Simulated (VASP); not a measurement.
A run of VASP 6.6.1 is set up as follows.

File INCAR:

```
PREC = Accurate ; ENCUT = 600
EDIFF = 1E-6 ; ISMEAR = 0
SIGMA = 0.05 ; LREAL = F
LASPH = T ; NELM = 200
ALGO = Normal ; ISIF = 2
LWAVE = F ; LCHARG = F
ISPIN = 2 ; MAGMOM = 7 0
LORBIT = 11 ; LMAXMIX = 6
LDAU = T ; LDAUTYPE = 2
LDAUL = 3 -1 ; LDAUU = 4 0
LDAUJ = 0 0 ; LDAUPRINT = 1
GGA = PS ; NBANDS = 23
GGA_COMPAT = F
```

File KPOINTS:

```
Automatic mesh
0
Gamma
  6 6 6
```

Contents of POSCAR:

```
GdSe
1.0
    0.0000000000      2.8855003600      2.8855003600
    2.8855003600      0.0000000000      2.8855003600
    2.8855003600      2.8855003600      0.0000000000
Gd Se
1 1
Direct
    0.5000000000      0.5000000000      0.5000000000
    0.0000000000      0.0000000000      0.0000000000
```

Potentials or basis: VASP PAW PBE potentials, release 64 (Gd, Se).

Command:

```bash
$ cat potpaw_PBE.64/Gd/POTCAR potpaw_PBE.64/Se/POTCAR > POTCAR
$ mpirun -np 1 vasp_std > vasp.out
```

(1) Predict the net moment.

(2) Estimate the site moments.

(3) Estimate the pressure.

Answers

(1) 7.08 μB per cell.

(2) Gd +6.87; Se -0.04 μB.

(3) -0.8 GPa.

Caveat: the PAW data sets were made with another functional, which shifts forces and pressure a little; a cell with one magnetic atom can't hold antiferromagnetic order, which such compounds often take.

Time and hardware: the PBEsol+U single point behind this (2 atoms in its input) took 2.1 min on one MPI rank of Intel Xeon 8259CL. The host was shared, so the time is rough.
